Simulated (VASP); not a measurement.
Input of a VASP 6.6.1 run:

The input POSCAR:

```
AlN
1.0
    3.1358486983      0.0000000000      0.0000000000
   -1.5679243492      2.7157246351      0.0000000000
    0.0000000000      0.0000000000      5.0329256394
Al N
2 2
Direct
    0.3333333333      0.6666666667     -0.0006309282
    0.6666666667      0.3333333333      0.4993690718
    0.3333333333      0.6666666667      0.3806309282
    0.6666666667      0.3333333333      0.8806309282
```

Contents of INCAR.step1:

```
ALGO = Normal
EDIFF = 1E-4
ENCUT = 520
GGA = PE
ISMEAR = 0
LASPH = True
LCHARG = False
LREAL = False
LWAVE = True
NBANDS = 16
NELM = 60
PREC = Accurate
SIGMA = 0.02
```

The input INCAR.step2:

```
ALGO = Normal
EDIFF = 1E-7
ENCUT = 520
ISIF = 2
ISMEAR = 0
ISTART = 1
LASPH = True
LCHARG = False
LMIXTAU = True
LREAL = False
LWAVE = False
METAGGA = R2SCAN
NBANDS = 16
NELM = 60
PREC = Accurate
SIGMA = 0.02
```

KPOINTS

```
k-points
0
Gamma
  12 12 6
```

Potentials or basis: VASP PAW PBE potentials, release 64 (Al, N).

The run is started by

```console
$ cat potpaw_PBE.64/Al/POTCAR potpaw_PBE.64/N/POTCAR > POTCAR
$ cp INCAR.step1 INCAR
$ mpirun -np 1 vasp_std > vasp.out
$ cp INCAR.step2 INCAR
$ mpirun -np 1 vasp_std > vasp.out
```

Question: Estimate the band gap on the k mesh.

Answer: 4.66 eV.

Question: Predict the pressure.

Answer: -6.3 GPa.

Question: Estimate the largest force.

Answer: 0.004 eV/Å.

Forces in eV/Å, atoms in the order of the input:
```
Al   0.000  0.000  0.004
Al   0.000  0.000  0.004
N    0.000  0.000 -0.004
N    0.000  0.000 -0.004
```

Caveat: the cell stands under tension; the PAW data sets were made with another functional, which shifts forces and pressure a little. A k mesh can miss the band edges.

The r2SCAN single point behind this (4 atoms in its input) needed 84 s of wall time on one MPI rank of Intel Xeon 8481C. The host was shared with other jobs.
